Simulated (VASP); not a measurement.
Here is a VASP 6.6.1 calculation.

The input INCAR:

```
SYSTEM = SiF2
ALGO = Normal
EDIFF = 1E-6
ENCUT = 600
GGA = PE
GGA_COMPAT = .FALSE.
ISIF = 2
ISMEAR = 0
LASPH = .TRUE.
LCHARG = .TRUE.
LELF = .TRUE.
LREAL = .FALSE.
LVHAR = .TRUE.
LWAVE = .FALSE.
NBANDS = 27
NELM = 120
PREC = Accurate
SIGMA = 0.2
```

File KPOINTS:

```
k-points
0
G
  5 5 3
  0 0 0
```

POSCAR

```
SiF2
1.0
    3.4173999670      0.0000000000      0.0000000000
    0.0000000000      3.4173999670      0.0000000000
    0.0000000000      0.0000000000      6.3801652374
Si F
2 4
Direct
    0.0000000000      0.5000000000      0.7727229586
    0.5000000000      0.0000000000      0.2272770414
    0.0000000000      0.0000000000      0.0000000000
    0.5000000000      0.5000000000      0.0000000000
    0.0000000000      0.5000000000      0.3294195894
    0.5000000000      0.0000000000      0.6705804106
```

Potentials or basis: VASP PAW PBE potentials, release 64 (Si, F).

Launch:

```bash
$ cat potpaw_PBE.64/Si/POTCAR potpaw_PBE.64/F/POTCAR > POTCAR
$ mpirun -np 1 vasp_std > vasp.out
```

Question: What does it give for the pressure?

Answer: -0.3 GPa.

Question: Estimate the largest force.

Answer: 0.007 eV/Å.

Question: What does it give for the band gap on the k mesh?

Answer: 3.04 eV (least direct gap 3.10 eV).

Stress tensor (GPa, compression positive):
```
-0.08  0.00  0.00
 0.00 -0.08  0.00
 0.00  0.00 -0.65
```

A k mesh can miss the band edges.

The PBE single point behind this (6 atoms in its input) took 29 s (wall time) on one MPI rank of Intel Xeon (Emerald Rapids). The host was shared with other jobs, which can slow a run.
